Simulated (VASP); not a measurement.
# WS2 in VASP: single point with PBE+D3(BJ)

Aim: the single point of WS2 with PBE+D3(BJ).

All numbers are computed with VASP 6.6.1; they aren't measurements. Logs are shortened: lines on timing, memory, paths and dates and some standing lists are left out, and cuts for length are marked.

## 1. The cell of the first run

The cell holds a slab with vacuum, 15 atoms: a = 5.468 Å, b = 6.308 Å, c = 23.314 Å, α = 90.00°, β = 90.00°, γ = 73.20°.

## 2. Single point, PBE+D3(BJ)

The input, INCAR:

```
SYSTEM = WS2
PREC     = Accurate       ! precision mode
ENCUT    = 520            ! plane-wave cutoff, eV
EDIFF    = 1E-6           ! SCF threshold, eV
ISMEAR   = 0              ! smearing method
SIGMA    = 0.05           ! smearing width, eV
LREAL    = Auto         
LASPH    = .True.         ! aspherical terms in the spheres
NELM     = 100            ! most SCF steps
ALGO     = Normal         ! electronic algorithm
ISIF     = 2              ! what is computed and relaxed
LWAVE    = .False.        ! write WAVECAR
LCHARG   = .False.        ! write CHGCAR
LDIPOL   = .True.       
IDIPOL   = 3            
DIPOL    = 0.5 0.5 0.501
GGA      = PE             ! functional
IVDW     = 12             ! dispersion correction
NBANDS   = 78             ! bands
```

The input, KPOINTS:

```
Automatic mesh
0
Gamma
  5 5 1
  0 0 0
```

The input, POSCAR:

```
WS2
1.0
    5.4684362384      0.0000000000      0.0000000000
    1.8228120795      6.0393060264      0.0000000000
    0.0000000000      0.0000000000     23.3144062686
W S
5 10
Direct
    0.5006554633      0.9980336100      0.3645814481
    0.0006554633      0.9980336100      0.4322907241
    0.4913915601      0.9979631483      0.5005482495
    0.0014736088      0.9979945488      0.5716600985
    0.5320762375      0.9960301058      0.6295105210
    0.7472223774      0.2583328679      0.3645814481
    0.9208221594      0.7375335219      0.3645814481
    0.2472223774      0.2583328679      0.4322907241
    0.4208221594      0.7375335219      0.4322907241
    0.7464272359      0.2534684501      0.5015705691
    0.9174544853      0.7422750921      0.5015718701
    0.2369200086      0.2611458047      0.5682888432
    0.4130955096      0.7328138408      0.5679554317
    0.7347087366      0.2606124511      0.6415353959
    0.9149471591      0.7353190636      0.6420814775
```

Potentials or basis: VASP PAW PBE potentials, release 64 (W_sv, S).

The run is started by

```console
$ cat potpaw_PBE.64/W_sv/POTCAR potpaw_PBE.64/S/POTCAR > POTCAR
$ mpirun -np 1 vasp_std > vasp.out
```

OUTCAR:

```text
SYSTEM = WS2
   PREC = Accurate
   ENCUT = 520
   EDIFF = 1E-6
   ISMEAR = 0
   LREAL = Auto
   LASPH = .True.
   NELM = 100
   ISIF = 2
   GGA = PE
   IVDW = 12
 IVDW          = 12

 ion  position               nearest neighbor table
   1  0.501  0.998  0.365-   6 2.41   8 2.41   7 2.41   9 2.41   2 3.16   2 3.16   3 3.17
   2  0.001  0.998  0.432-   8 2.41   6 2.41   9 2.41   7 2.41  11 2.42  10 2.42   3 3.12   1 3.16
                             1 3.16   3 3.21   4 3.25
   3  0.491  0.998  0.501-   8 2.40   9 2.40  10 2.42  12 2.42  11 2.42  13 2.42   5 3.01   2 3.12
                             4 3.15   1 3.17   2 3.21   4 3.24
   4  0.001  0.998  0.572-  12 2.38  13 2.39  11 2.43  10 2.43  15 2.47  14 2.48   5 2.90   3 3.15
                             5 3.20   3 3.24   2 3.25
   5  0.532  0.996  0.630-  14 2.27  15 2.28  13 2.42  12 2.42   4 2.90   3 3.01   4 3.20
   6  0.747  0.258  0.365-   1 2.41   2 2.41
   7  0.921  0.738  0.365-   1 2.41   2 2.41
   8  0.247  0.258  0.432-   3 2.40   2 2.41   1 2.41
   9  0.421  0.738  0.432-   3 2.40   2 2.41   1 2.41
  10  0.746  0.253  0.502-   3 2.42   2 2.42   4 2.43
  11  0.917  0.742  0.502-   2 2.42   3 2.42   4 2.43
  12  0.237  0.261  0.568-   4 2.38   3 2.42   5 2.42
  13  0.413  0.733  0.568-   4 2.39   5 2.42   3 2.42
  14  0.735  0.261  0.642-   5 2.27   4 2.48
  15  0.915  0.735  0.642-   5 2.28   4 2.47

  LATTYP: Found a simple monoclinic cell.
 ALAT       =     5.4684362384
 B/A-ratio  =     4.2634503270
 C/A-ratio  =     1.1536014702
 COS(beta)  =    -0.2889501634

  Lattice vectors:

 A1 = (   5.4684362384,   0.0000000000,   0.0000000000)
 A2 = (   0.0000000000,   0.0000000000,  23.3144062686)
 A3 = (  -1.8228120795,  -6.0393060264,   0.0000000000)

Analysis of symmetry for initial positions (statically):
=====================================================================
 Subroutine PRICEL returns:
 Original cell was already a primitive cell.

 Routine SETGRP: Setting up the symmetry group for a
 simple monoclinic supercell.

 Subroutine GETGRP returns: Found  1 space group operations
 (whereof  1 operations were pure point group operations)
 out of a pool of  4 trial point group operations.

The static configuration has the point symmetry C_1 .

Analysis of symmetry for dynamics (positions and initial velocities):
=====================================================================
 Subroutine PRICEL returns:
 Original cell was already a primitive cell.
[... 145 lines left out ...]
  Thomas-Fermi vector in A             =   2.028318
   LORBIT       =      0    0 simple, 1 ext, 2 COOP (PROOUT), +10 PAW based schemes
   GGA     = PE    functional components
   LHFCALC =     F    Hartree Fock is set to
   AEXX    =    0.0000 exact exchange contribution
   IVDW    =    12    specifies the selected vdW correction
   LEPSILON=     F    determine dielectric tensor
   LRPA    =     F    only Hartree local field effects (RPA)
 non-spin polarized calculation
 Gauss-broadening in eV      SIGMA  =   0.05
  energy-cutoff  :      520.00
  volume of cell :      769.97
 maximum number of plane-waves:     20756
 NGX is ok and might be reduce to    42

 dipolmoment           0.000000      0.000000     -0.023216 electrons x Angstroem

 number of electron     129.9999996 magnetization

 dipolmoment           0.000000      0.000000      0.025181 electrons x Angstroem

 Free energy of the ion-electron system (eV)
  ---------------------------------------------------
  ext. energy  EPLUGINS =         0.00000000
  ---------------------------------------------------
  free energy    TOTEN  =      -109.30989382 eV

  energy without entropy =     -109.30732431  energy(sigma->0) =     -109.30860907

 E-fermi :  -0.4405     XC(G=0):  -4.5248

 val. band max:       -0.4738642047   @ k =   0.0000   0.4000   0.0000
 cond. band min:      -0.4271825640   @ k =   0.0000   0.0000   0.0000
 fundamental gap:      0.0466816407
 Fermi energy:        -0.4404617921

 k-point     1 :       0.0000    0.0000    0.0000
  band No.  band energies     occupation
      1     -75.2100      2.00000
      2     -75.2003      2.00000
      3     -75.1369      2.00000
      4     -74.9700      2.00000
      5     -74.8662      2.00000
      6     -39.6043      2.00000
[... 1029 lines left out ...]
     76       2.2012      0.00000
     77       2.3034      0.00000
 [bands above 77 left out]

------------------------ aborting loop because EDIFF is reached ----------------------------------------

 vacuum level on the upper side and lower side of the slab       (xc-potential included)        -0.042        -0.175

 Edisp (eV)   -4.80866

 E8    (eV) :    -2.1028

  FORCE on cell =-STRESS in cart. coord.  units (eV):
  Direction    XX          YY          ZZ          XY          YZ          ZX
  --------------------------------------------------------------------------------------
  -------------------------------------------------------------------------------------
  Total      -7.67203    -3.38280    -2.07309     0.31122     0.07430     0.23237
  in kB     -15.96417    -7.03902    -4.31375     0.64760     0.15461     0.48352
  external pressure =       -9.11 kB  Pullay stress =        0.00 kB

 VOLUME and BASIS-vectors are now :
 -----------------------------------------------------------------------------
  energy-cutoff  :      520.00
  volume of cell :      769.97
      direct lattice vectors                 reciprocal lattice vectors
     5.468436238  0.000000000  0.000000000     0.182867635 -0.055193980  0.000000000
     1.822812080  6.039306026  0.000000000     0.000000000  0.165581939  0.000000000
     0.000000000  0.000000000 23.314406269     0.000000000  0.000000000  0.042891935

 POSITION                                       TOTAL-FORCE (eV/Angst)
 -----------------------------------------------------------------------------------
      4.55703      6.02743      8.50000         1.738429     -0.022413      2.467926
      1.82281      6.02743     10.07860         0.558133      0.058314     -0.214756
      4.50624      6.02700     11.66999        -0.000667     -0.000083     -0.005034
      1.82721      6.02719     13.32792        -0.022208      0.001844     -0.003811
      4.72520      6.01533     14.67666         0.022482     -0.005188     -0.010079
      4.55703      1.56015      8.50000        -0.987382     -0.733708     -0.602922
      6.37984      4.45419      8.50000        -0.907677      0.706584     -0.628736
      1.82281      1.56015     10.07860        -0.215574     -0.106882     -0.491537
      3.64562      4.45419     10.07860        -0.184798      0.097459     -0.534731
      4.54382      1.53077     11.69382         0.003447      0.005682     -0.005808
      6.37007      4.48283     11.69385         0.005251     -0.004204     -0.008957
      1.77160      1.57714     13.24932         0.000642      0.012790      0.014160
      3.59477      4.42569     13.24154         0.000117     -0.009480      0.010752
      4.49276      1.57392     14.95702        -0.004690     -0.003067      0.006571
      6.34368      4.44082     14.96975        -0.005503      0.002351      0.006962
 -----------------------------------------------------------------------------------
    total drift:                                0.003084      0.000374      0.001002

  FREE ENERGIE OF THE ION-ELECTRON SYSTEM (eV)
  ---------------------------------------------------
  free  energy   TOTEN  =      -114.1185521302 eV

  energy  without entropy=     -114.1159826133  energy(sigma->0) =     -114.11726737

 vacuum level on the upper side and lower side of the slab         4.091         3.955
```

It took 82 min on 1 thread of Intel Xeon 8259CL, shared host; peak memory 1 GiB.

Results:

| Item | Value |
| --- | --- |
| Free energy | -114.1186 eV |
| Largest force | 3.019 eV/Å |
| Band gap on the k mesh | 0.05 eV (least direct gap 0.16 eV) |
| Dispersion energy per atom | -0.321 eV |

Forces on the atoms (eV/Å):
```
W    1.738 -0.022  2.468
W    0.558  0.058 -0.215
W   -0.001  0.000 -0.005
W   -0.022  0.002 -0.004
W    0.022 -0.005 -0.010
S   -0.987 -0.734 -0.603
S   -0.908  0.707 -0.629
S   -0.216 -0.107 -0.492
S   -0.185  0.097 -0.535
S    0.003  0.006 -0.006
S    0.005 -0.004 -0.009
S    0.001  0.013  0.014
S    0.000 -0.009  0.011
S   -0.005 -0.003  0.007
S   -0.006  0.002  0.007
```

Caveat: spin-orbit coupling is left out, which moves the levels of the heavy elements.
